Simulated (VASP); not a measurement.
# LiF (Fm-3m) in VASP: notebook

The runs below take LiF through single point, with r2SCAN, PBE0, LDA.

Program: VASP 6.6.1. These are calculated values, not measurements. Logs are shortened: lines on timing, memory, paths and dates and some standing lists are left out, and cuts for length are marked.

### 1 The cell of the first run

It takes space group Fm-3m (No. 225, cubic). Conventional cell: a = 4.081 Å, b = 4.081 Å, c = 4.081 Å, α = 90.00°, β = 90.00°, γ = 90.00°. F (site symmetry m-3m) has 6 Li at 2.04 Å within 2.7 Å. Li (site symmetry m-3m) has 6 F at 2.04 Å within 2.7 Å.

### 2 Single point, r2SCAN (8.50 Å³/atom)

POSCAR reads:

```
LiF
1.0
    0.0000000000      2.0405030393      2.0405030393
    2.0405030393      0.0000000000      2.0405030393
    2.0405030393      2.0405030393      0.0000000000
F Li
1 1
Direct
    0.5000000000      0.5000000000      0.5000000000
    0.0000000000      0.0000000000      0.0000000000
```

INCAR.step1 reads:

```
PREC     = Accurate       # precision mode
ENCUT    = 830            # plane-wave cutoff, eV
ISMEAR   = -1             # smearing method
SIGMA    = 0.05           # smearing width, eV
LREAL    = False          # projectors in reciprocal space
LASPH    = True           # aspherical terms in the spheres
NELM     = 120            # most SCF steps
NBANDS   = 12             # bands
GGA      = PE             # functional
ALGO     = Normal         # electronic algorithm
EDIFF    = 1E-5           # SCF threshold, eV
LWAVE    = True           # write WAVECAR
LCHARG   = False          # write CHGCAR
GGA_COMPAT= False
```

INCAR.step2 reads:

```
PREC     = Accurate       # precision mode
ENCUT    = 830            # plane-wave cutoff, eV
EDIFF    = 1E-6           # SCF threshold, eV
ISMEAR   = -1             # smearing method
SIGMA    = 0.05           # smearing width, eV
LREAL    = False          # projectors in reciprocal space
LASPH    = True           # aspherical terms in the spheres
NELM     = 120            # most SCF steps
ALGO     = Normal         # electronic algorithm
ISIF     = 2              # what is computed and relaxed
LWAVE    = False          # write WAVECAR
LCHARG   = True           # write CHGCAR
METAGGA  = R2SCAN         # meta-GGA
LMIXTAU  = True         
LELF     = True           # ELF
LVHAR    = True         
NBANDS   = 12             # bands
ISTART   = 1            
GGA_COMPAT= False
```

KPOINTS reads:

```
Automatic mesh
0
Gamma
  11 11 11
```

Potentials or basis: VASP PAW PBE potentials, release 64 (F, Li_sv).

On the command line:

```
$ cat potpaw_PBE.64/F/POTCAR potpaw_PBE.64/Li_sv/POTCAR > POTCAR
$ cp INCAR.step1 INCAR
$ mpirun -np 1 vasp_std > vasp.out
$ cp INCAR.step2 INCAR
$ mpirun -np 1 vasp_std > vasp.out
```

OUTCAR:

```text
PREC = Accurate
   ENCUT = 830
   EDIFF = 1E-6
   ISMEAR = -1
   LREAL = False
   LASPH = True
   NELM = 120
   ISIF = 2
   METAGGA = R2SCAN
   ISTART = 1

 ion  position               nearest neighbor table
   1  0.500  0.500  0.500-   2 2.04   2 2.04   2 2.04   2 2.04   2 2.04   2 2.04
   2  0.000  0.000  0.000-   1 2.04   1 2.04   1 2.04   1 2.04   1 2.04   1 2.04

  LATTYP: Found a face centered cubic cell.
 ALAT       =     4.0810060786

  Lattice vectors:

 A1 = (   0.0000000000,   2.0405030393,   2.0405030393)
 A2 = (   2.0405030393,   0.0000000000,   2.0405030393)
 A3 = (   2.0405030393,   2.0405030393,   0.0000000000)

Analysis of symmetry for initial positions (statically):
=====================================================================
 Subroutine PRICEL returns:
 Original cell was already a primitive cell.

 Routine SETGRP: Setting up the symmetry group for a
 face centered cubic supercell.

 Subroutine GETGRP returns: Found 48 space group operations
 (whereof 48 operations were pure point group operations)
 out of a pool of 48 trial point group operations.

The static configuration has the point symmetry O_h .

Analysis of symmetry for dynamics (positions and initial velocities):
=====================================================================
 Subroutine PRICEL returns:
 Original cell was already a primitive cell.

 Routine SETGRP: Setting up the symmetry group for a
 face centered cubic supercell.

 Subroutine GETGRP returns: Found 48 space group operations
 (whereof 48 operations were pure point group operations)
 out of a pool of 48 trial point group operations.

The dynamic configuration has the point symmetry O_h .

 Subroutine INISYM returns: Found 48 space group operations
 (whereof 48 operations are pure point group operations),
 and found     1 'primitive' translations

----------------------------------------------------------------------------------------

                                     Primitive cell

  volume of cell :      16.9919

  direct lattice vectors                    reciprocal lattice vectors
     0.000000000  2.040503039  2.040503039    -0.245037616  0.245037616  0.245037616
     2.040503039  0.000000000  2.040503039     0.245037616 -0.245037616  0.245037616
     2.040503039  2.040503039  0.000000000     0.245037616  0.245037616 -0.245037616

  length of vectors
     2.885707072  2.885707072  2.885707072     0.424417601  0.424417601  0.424417601

  position of ions in fractional coordinates (direct lattice)
     0.500000000  0.500000000  0.500000000
     0.000000000  0.000000000  0.000000000

  ion indices of the primitive-cell ions
   primitive index   ion index
                 1           1
                 2           2

----------------------------------------------------------------------------------------

 KPOINTS: Automatic mesh

Automatic generation of k-mesh.
 Grid dimensions read from file:
 generate k-points for:   11   11   11

 Generating k-lattice:

  Cartesian coordinates                     Fractional coordinates (reciprocal lattice)
    -0.022276147  0.022276147  0.022276147     0.090909091  0.000000000  0.000000000
     0.022276147 -0.022276147  0.022276147     0.000000000  0.090909091  0.000000000
     0.022276147  0.022276147 -0.022276147     0.000000000  0.000000000  0.090909091

  Length of vectors
     0.038583418  0.038583418  0.038583418

  Shift w.r.t. Gamma in fractional coordinates (k-lattice)
     0.000000000  0.000000000  0.000000000

 Subroutine IBZKPT returns following result:
 ===========================================

 Found     56 irreducible k-points:

 Following reciprocal coordinates:
            Coordinates               Weight
  0.000000  0.000000  0.000000      1.000000
  0.090909  0.000000  0.000000      8.000000
  0.181818  0.000000  0.000000      8.000000
  0.272727  0.000000  0.000000      8.000000
  0.363636  0.000000  0.000000      8.000000
  0.454545  0.000000  0.000000      8.000000
[... 16 lines left out ...]
 -0.272727  0.181818  0.000000     24.000000
 -0.181818  0.181818  0.000000     12.000000
 [... further k-points ...]
   k-points           NKPTS =     56   k-points in BZ     NKDIM =     56   number of bands    NBANDS=     12
   number of dos      NEDOS =    301   number of ions     NIONS =      2
   total plane-waves  NPLWV =  21952
   dimension x,y,z NGX =    28 NGY =   28 NGZ =   28
   dimension x,y,z NGXF=    56 NGYF=   56 NGZF=   56
   ions per type =               1   1
   NGX,Y,Z   is equivalent  to a cutoff of  16.13, 16.13, 16.13 a.u.
   NGXF,Y,Z  is equivalent  to a cutoff of  32.26, 32.26, 32.26 a.u.
 SYSTEM =  unknown system
   PREC   = accura    normal or accurate (medium, high low for compatibility)
   ISTART =      1    job   : 0-new  1-cont  2-samecut
   ICHARG =      0    charge: 1-file 2-atom 10-const
   ISPIN  =      1    spin polarized calculation?
   LNONCOLLINEAR =      F non collinear calculations
   LSORBIT =      F    spin-orbit coupling
   LASPH  =      T    aspherical Exc in radial PAW
   ENCUT  =  830.0 eV  61.00 Ry    7.81 a.u.   6.78  6.78  6.78*2*pi/ulx,y,z
   NELM   =    120;   NELMIN=  2; NELMDL=  0     # of ELM steps
   EDIFF  = 0.1E-05   stopping-criterion for ELM
   LREAL  =      F    real-space projection
   EDIFFG = 0.1E-04   stopping-criterion for IOM
   NSW    =      0    number of steps for IOM
   IBRION =     -1    ionic relax: 0-MD 1-quasi-New 2-CG
   NFREE  =      0    steps in history (QN), initial steepest desc. (CG)
   ISIF   =      2    stress and relaxation
   ISYM   =      2    0-nonsym 1-usesym 2-fastsym
   POTIM  = 0.5000    time-step for ionic-motion
   TEBEG  =    0.0;   TEEND  =   0.0 temperature during run
   PSTRESS=    0.0 pullay stress
   NELECT =      10.0000    total number of electrons
   NUPDOWN=      -1.0000    fix difference up-down
   EMIN   =  10.00;   EMAX   =-10.00  energy-range for DOS
   EFERMI =   0.00;   METHOD = LEGACY
   ISMEAR =    -1;   SIGMA  =   0.05  broadening in eV -4-tet -1-fermi 0-gaus
   EFERMI_NEDOS =   21; number of points for ismear=-14 and -15
   IALGO  =     38    algorithm
   IMIX   =      4    mixing-type and parameters
     AMIX     =   0.40;   BMIX     =  1.00
     AMIX_MAG =   1.60;   BMIX_MAG =  1.00
  volume/ion in A,a.u.               =       8.50        57.33
  Fermi-wavevector in a.u.,A,eV,Ry     =   1.371916  2.592546 25.608261  1.882154
  Thomas-Fermi vector in A             =   2.497570
   LORBIT       =      0    0 simple, 1 ext, 2 COOP (PROOUT), +10 PAW based schemes
   METAGGA = R2SCAN    functional components
   LHFCALC =     F    Hartree Fock is set to
   AEXX    =    0.0000 exact exchange contribution
   IVDW    =     0    specifies the selected vdW correction
   LEPSILON=     F    determine dielectric tensor
   LRPA    =     F    only Hartree local field effects (RPA)
 non-spin polarized calculation
  energy-cutoff  :      830.00
  volume of cell :       16.99
 maximum number of plane-waves:       941
   NGX = 13   NGY = 13   NGZ = 13

 number of electron       9.9999998 magnetization

 Free energy of the ion-electron system (eV)
  ---------------------------------------------------
  ext. energy  EPLUGINS =         0.00000000
  ---------------------------------------------------
  free energy    TOTEN  =       -11.88835243 eV

  energy without entropy =      -11.88835243  energy(sigma->0) =      -11.88835243

 E-fermi :  -0.8470     XC(G=0): -10.3346

 val. band max:       -1.8802158856   @ k =   0.0000   0.0000   0.0000
 cond. band min:       8.0133579881   @ k =   0.0000   0.0000   0.0000
 fundamental gap:      9.8935738738
 Fermi energy:        -0.8470270624

 k-point     1 :       0.0000    0.0000    0.0000
  band No.  band energies     occupation
      1     -44.0107      2.00000
      2     -22.8711      2.00000
      3      -1.8802      2.00000
      4      -1.8802      2.00000
      5      -1.8802      2.00000
      6       8.0134      0.00000
      7      23.2223      0.00000
      8      23.2223      0.00000
      9      23.2223      0.00000
     10      23.5971      0.00000
     11      23.5971      0.00000
     12      23.5971      0.00000

 k-point     2 :       0.0909    0.0000    0.0000
  band No.  band energies     occupation
      1     -44.0069      2.00000
      2     -22.8420      2.00000
      3      -2.1039      2.00000
      4      -1.8991      2.00000
      5      -1.8991      2.00000
      6       8.2515      0.00000
      7      20.6506      0.00000
      8      22.1880      0.00000
      9      22.1880      0.00000
     10      24.3883      0.00000
     11      24.3883      0.00000
     12      24.6881      0.00000

 k-point     3 :       0.1818    0.0000    0.0000
  band No.  band energies     occupation
      1     -43.9967      2.00000
      2     -22.7627      2.00000
      3      -2.6638      2.00000
      4      -1.9492      2.00000
      5      -1.9492      2.00000
      6       8.8186      0.00000
      7      18.2601      0.00000
      8      20.8260      0.00000
      9      20.8260      0.00000
     10      25.4744      0.00000
     11      25.4744      0.00000
     12      25.5181      0.00000

 k-point     4 :       0.2727    0.0000    0.0000
  band No.  band energies     occupation
      1     -43.9834      2.00000
      2     -22.6558      2.00000
      3      -3.3304      2.00000
      4      -2.0131      2.00000
      5      -2.0131      2.00000
      6       9.3858      0.00000
      7      16.6789      0.00000
      8      19.6087      0.00000
      9      19.6087      0.00000
     10      26.6636      0.00000
     11      26.8911      0.00000
     12      26.8911      0.00000

 k-point     5 :       0.3636    0.0000    0.0000
  band No.  band energies     occupation
      1     -43.9712      2.00000
      2     -22.5541      2.00000
      3      -3.8950      2.00000
      4      -2.0700      2.00000
      5      -2.0700      2.00000
      6       9.6825      0.00000
      7      15.9472      0.00000
      8      18.7278      0.00000
      9      18.7278      0.00000
     10      28.0371      0.00000
     11      28.4870      0.00000
     12      28.4870      0.00000
[... 228 lines left out ...]
      1     -43.9581      2.00000
      2     -22.4069      2.00000
      3      -4.1333      2.00000
      4      -2.7993      2.00000
      5      -2.2908      2.00000
      6      11.0171      0.00000
      7      14.9690      0.00000
      8      18.3154      0.00000
      9      18.5187      0.00000
     10      25.8678      0.00000
     11      30.6253      0.00000
     12      30.8768      0.00000

 k-point    22 :      -0.3636    0.1818    0.0000
  band No.  band energies     occupation
      1     -43.9604      2.00000
      2     -22.4322      2.00000
      3      -3.9932      2.00000
      4      -2.8741      2.00000
      5      -2.1818      2.00000
      6      10.9032      0.00000
      7      14.9060      0.00000
      8      18.5287      0.00000
      9      18.5519      0.00000
     10      27.3973      0.00000
     11      29.1463      0.00000
     12      29.3668      0.00000

 k-point    23 :      -0.2727    0.1818    0.0000
  band No.  band energies     occupation
      1     -43.9682      2.00000
      2     -22.5094      2.00000
      3      -3.6489      2.00000
      4      -2.8058      2.00000
      5      -2.0585      2.00000
      6      10.5457      0.00000
      7      15.2273      0.00000
      8      18.8629      0.00000
      9      18.9431      0.00000
     10      27.1985      0.00000
     11      27.7222      0.00000
     12      28.8353      0.00000

 k-point    24 :      -0.1818    0.1818    0.0000
  band No.  band energies     occupation
      1     -43.9792      2.00000
      2     -22.6115      2.00000
      3      -3.2494      2.00000
      4      -2.5543      2.00000
      5      -1.9597      2.00000
      6       9.9088      0.00000
      7      16.1349      0.00000
      8      19.2772      0.00000
      9      19.6499      0.00000
     10      25.6523      0.00000
     11      26.5598      0.00000
     12      29.0474      0.00000

 [... further k-points ...]

------------------------ aborting loop because EDIFF is reached ----------------------------------------

  FORCE on cell =-STRESS in cart. coord.  units (eV):
  Direction    XX          YY          ZZ          XY          YZ          ZX
  --------------------------------------------------------------------------------------
  -------------------------------------------------------------------------------------
  Total       -0.5495833     -0.5495833     -0.5495833     -0.0000000     -0.0000000      0.0000000
  in kB      -51.8205926    -51.8205926    -51.8205926     -0.0000000     -0.0000000      0.0000000
  external PRESSURE =     -51.8205926 kB  Pullay stress =       0.0000000 kB

 VOLUME and BASIS-vectors are now :
 -----------------------------------------------------------------------------
  energy-cutoff  :      830.00
  volume of cell :       16.99
      direct lattice vectors                 reciprocal lattice vectors
     0.000000000  2.040503039  2.040503039    -0.245037616  0.245037616  0.245037616
     2.040503039  0.000000000  2.040503039     0.245037616 -0.245037616  0.245037616
     2.040503039  2.040503039  0.000000000     0.245037616  0.245037616 -0.245037616

 POSITION                                       TOTAL-FORCE (eV/Angst)
 -----------------------------------------------------------------------------------
      2.04050      2.04050      2.04050        -0.000000      0.000000      0.000000
      0.00000      0.00000      0.00000         0.000000     -0.000000     -0.000000
 -----------------------------------------------------------------------------------
    total drift:                                0.000000      0.000000      0.000000

  FREE ENERGIE OF THE ION-ELECTRON SYSTEM (eV)
  ---------------------------------------------------
  free  energy   TOTEN  =       -11.8883524295 eV

  energy  without entropy=      -11.8883524294  energy(sigma->0) =      -11.88835243
```

It took 2.3 min on 1 thread of Intel Xeon 8259CL, shared host; peak memory 0.16 GiB.

Results:

| Quantity | Value |
| --- | --- |
| Free energy | -11.8884 eV |
| Pressure | -5.2 GPa |
| Band gap on the k mesh | 9.89 eV |

Levels at points of the mesh, in eV from the valence-band top:
| k point | band 3 | band 4 | band 5 | band 6 | band 7 | band 8 |
| --- | --- | --- | --- | --- | --- | --- |
| (0.00, 0.00, 0.00) | 0.00 | 0.00 | 0.00 | 9.89 | 25.10 | 25.10 |

Caveat: the cell stands under tension; the PAW data sets were made with another functional, which shifts forces and pressure a little; an odd mesh through Γ misses points on the zone boundary, where band edges can lie.

(Continued in part 2 of 2.)
